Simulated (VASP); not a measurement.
Wanted: the native input for a VASP 6.6.1 run.

```yaml
Task: single point
Functional: HSE06
Potentials_or_basis: VASP PAW PBE potentials, release 64 (Br, K_sv)
Cutoff: 520 eV
k_mesh: 3 × 3 × 3
Occupations: fermi-dirac, width 0.05 eV
Spin: non-collinear spin, zero start, spin-orbit coupling
Starting_moments: "[[0.0, 0.0, 0.0], [0.0, 0.0, 0.0]] μB"
Dipole_correction: no
Grid_for_exact_exchange_PRECFOCK: Normal
Further_INCAR_settings: ALGO = Normal; EDIFF = 1e-06; NBANDS = 28
Share_of_exact_exchange: 0.25
Screening_parameter: 0.2079 1/Å
```

The system is KBr.

```
CELL_PARAMETERS angstrom
0.00000 3.30000 3.30000
3.30000 0.00000 3.30000
3.30000 3.30000 0.00000
ATOMIC_POSITIONS crystal
Br 0.50000 0.50000 0.50000
K 0.00000 0.00000 0.00000
```

One way to write it, as run:

POSCAR

```
KBr
1.0
    0.0000000000      3.3000000000      3.3000000000
    3.3000000000      0.0000000000      3.3000000000
    3.3000000000      3.3000000000      0.0000000000
Br K
1 1
Direct
    0.5000000000      0.5000000000      0.5000000000
    0.0000000000      0.0000000000      0.0000000000
```

INCAR.step1

```
SYSTEM = KBr
PREC     = Accurate       ! precision mode
ENCUT    = 520            ! plane-wave cutoff, eV
EDIFF    = 1E-5           ! SCF threshold, eV
ISMEAR   = -1             ! smearing method
SIGMA    = 0.05           ! smearing width, eV
LREAL    = .FALSE.        ! projectors in reciprocal space
LASPH    = .TRUE.         ! aspherical terms in the spheres
NELM     = 150            ! most SCF steps
ALGO     = Normal         ! electronic algorithm
ISIF     = 2              ! what is computed and relaxed
LWAVE    = .TRUE.         ! write WAVECAR
LCHARG   = .FALSE.        ! write CHGCAR
LNONCOLLINEAR= .TRUE.         ! non-collinear magnetism
MAGMOM   = 0 0 0 0 0 0    ! initial moments
LORBIT   = 11             ! projections on sites
LSORBIT  = .TRUE.         ! spin-orbit coupling
GGA_COMPAT= .FALSE.      
LORBMOM  = .TRUE.       
GGA      = PE             ! functional
NBANDS   = 28             ! bands
```

INCAR.step2

```
SYSTEM = KBr
PREC     = Accurate       ! precision mode
ENCUT    = 520            ! plane-wave cutoff, eV
EDIFF    = 1E-6           ! SCF threshold, eV
ISMEAR   = -1             ! smearing method
SIGMA    = 0.05           ! smearing width, eV
LREAL    = .FALSE.        ! projectors in reciprocal space
LASPH    = .TRUE.         ! aspherical terms in the spheres
NELM     = 150            ! most SCF steps
ALGO     = Normal         ! electronic algorithm
ISIF     = 2              ! what is computed and relaxed
LWAVE    = .FALSE.        ! write WAVECAR
LCHARG   = .FALSE.        ! write CHGCAR
LNONCOLLINEAR= .TRUE.         ! non-collinear magnetism
MAGMOM   = 0 0 0 0 0 0    ! initial moments
LORBIT   = 11             ! projections on sites
LSORBIT  = .TRUE.         ! spin-orbit coupling
GGA_COMPAT= .FALSE.      
LORBMOM  = .TRUE.       
GGA      = PE             ! functional
LHFCALC  = .TRUE.         ! exact exchange
HFSCREEN = 0.2079         ! screening, 1/A
PRECFOCK = Normal       
ISTART   = 1            
NBANDS   = 28             ! bands
```

KPOINTS

```
regular mesh
0
G
  3 3 3
  0 0 0
```

Potentials or basis: VASP PAW PBE potentials, release 64 (Br, K_sv).

The run is started by

```bash
$ cat potpaw_PBE.64/Br/POTCAR potpaw_PBE.64/K_sv/POTCAR > POTCAR
$ cp INCAR.step1 INCAR
$ mpirun -np 1 vasp_ncl > vasp.out
$ cp INCAR.step2 INCAR
$ mpirun -np 1 vasp_ncl > vasp.out
```

Results of the run:

| Quantity | Value |
| --- | --- |
| Pressure | 0.5 GPa |
| Net moment | 0.00 μB per cell |
| Valence electrons inside the program's atomic spheres | Br 4.94; K 7.61 |

Caveat: the k points lie up to 0.55 Å⁻¹ apart; the PAW data sets were made with another functional, which shifts forces and pressure a little.

Run time: 7.2 min on 1 thread of AMD EPYC 7R13 Processor (Zen 3), on a shared host, peak memory 0.48 GiB.
